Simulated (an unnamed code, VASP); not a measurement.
## TiAl: VASP beside the unnamed code

```
CELL_PARAMETERS angstrom
2.73391 0.00000 0.00000
-1.36695 2.36763 0.00000
0.00000 0.00000 4.25035
ATOMIC_POSITIONS crystal
Ti 0.00000 0.00000 0.00000
Al 0.33333 0.66667 0.50000
```

Change from the starting cell: strain -0.040 along x and y, -0.080 along z, atoms carried along.

Alike in both runs: task single point; functional PBEsol; k mesh 24 × 24 × 14; occupations gaussian, width 0.15 eV; no spin polarisation.

```csv
,VASP,unnamed code
version,VASP 6.6.1,unnamed code
potentials or method,"VASP PAW PBE potentials, release 64 (Ti_sv, Al)","scalar-relativistic, plane waves, PAW"
plane-wave cutoff (eV),520,420
valence electrons in the cell,15,15
```

VASP gave:

| Property | Result |
| --- | --- |
| gap on the k mesh at the Fermi level (eV) | none |
| pressure (GPa) | 26.4 |
| traceless stress, the component that is largest in VASP (GPa) | 9.22 |

Question: What did the unnamed code give for the same quantities?

Answer: gap on the k mesh at the Fermi level (eV): none; pressure (GPa): 26.5; traceless stress, the component that is largest in VASP (GPa): 9.13.

VASP's potentials were made for PBE, not for PBEsol. A gap of «none» marks a metal or a gap that the smearing closes.

Time and hardware:

- unnamed code: 3.5 s of wall time on 2 threads of an Intel Xeon 6975P-C (Granite Rapids), started by `dft run input.yaml --threads 2 --pin off --max-ram 5120MiB --backend cpu --events-out ev --progress --plain --runs-dir out`.

Each run was timed once on a shared host, so it is rough. A time includes anything else that the run computed. The unnamed code was a development build.
